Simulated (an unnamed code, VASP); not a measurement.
**One calculation of ZrH2, two programs**

The input INCAR:

```
  ALGO = Normal
  EDIFF = 1E-6
  ENCUT = 520
  GGA = PS
  ISIF = 2
  ISMEAR = -1
  LASPH = True
  LCHARG = True
  LELF = True
  LREAL = False
  LVHAR = True
  LWAVE = False
  NBANDS = 14
  NELM = 100
  PREC = Accurate
  SIGMA = 0.05
```

File KPOINTS:

```
k-points
0
Gamma
  10 10 10
```

The input POSCAR:

```
ZrH2
1.0
    0.0000000000      2.4564767021      2.4564767021
    2.4564767021      0.0000000000      2.4564767021
    2.4564767021      2.4564767021      0.0000000000
Zr H
1 2
Direct
    0.0000000000      0.0000000000      0.0000000000
    0.2500000000      0.2500000000      0.2500000000
    0.7500000000      0.7500000000      0.7500000000
```

input.yaml

```yaml
crystal:
  lattice:
    - [0.0, 2.4564767021, 2.4564767021]
    - [2.4564767021, 0.0, 2.4564767021]
    - [2.4564767021, 2.4564767021, 0.0]
  atoms:
    - { symbol: Zr, position: [0.0, 0.0, 0.0] }
    - { symbol: H, position: [0.25, 0.25, 0.25] }
    - { symbol: H, position: [0.75, 0.75, 0.75] }
kpoints:
  mp_grid: { grid: [10, 10, 10] }
scf:
  occupations: { method: fermi_dirac, width: 0.05 }
hamiltonian:
  xc: pbesol
  pseudopotentials: { kind: all_electron, lapw: { basis_error: 0.001 } }
output:
  forces: true
  stress: true
  eigenvalues: true
```

Change from the starting cell: volume scaled by 1.06.

Alike in both runs: task single point; functional PBEsol; k mesh 10 × 10 × 10; occupations fermi-dirac, width 0.05 eV; no spin polarisation.

|  | VASP | unnamed code |
| --- | --- | --- |
| version | VASP 6.6.1 | unnamed code |
| potentials or method | VASP PAW PBE potentials, release 64 (Zr_sv, H), cutoff 520 eV | all-electron LAPW, scalar-relativistic |

|  | VASP | unnamed code | unnamed code less VASP |
| --- | --- | --- | --- |
| gap on the k mesh at the Fermi level (eV) | none | none | - |
| pressure (GPa) | -11.0 | -11.0 | +0.01 |

VASP's potentials were made for PBE, not for PBEsol. A gap of «none» marks a metal or a gap that the smearing closes. The unnamed code ran all-electron here, and VASP with PAW potentials.

Cost of the runs:

- unnamed code: 3.2 s of wall time on 2 threads of an Arm Neoverse V2, started by `dft run input.yaml --threads 2 --pin off --max-ram 8192MiB --backend cpu --events-out ev --progress --plain --runs-dir out`.

Each time is that of a single run on a shared host, so it is rough. A time includes anything else that the run computed. The unnamed code was a development build. These times show the scale of the cost.
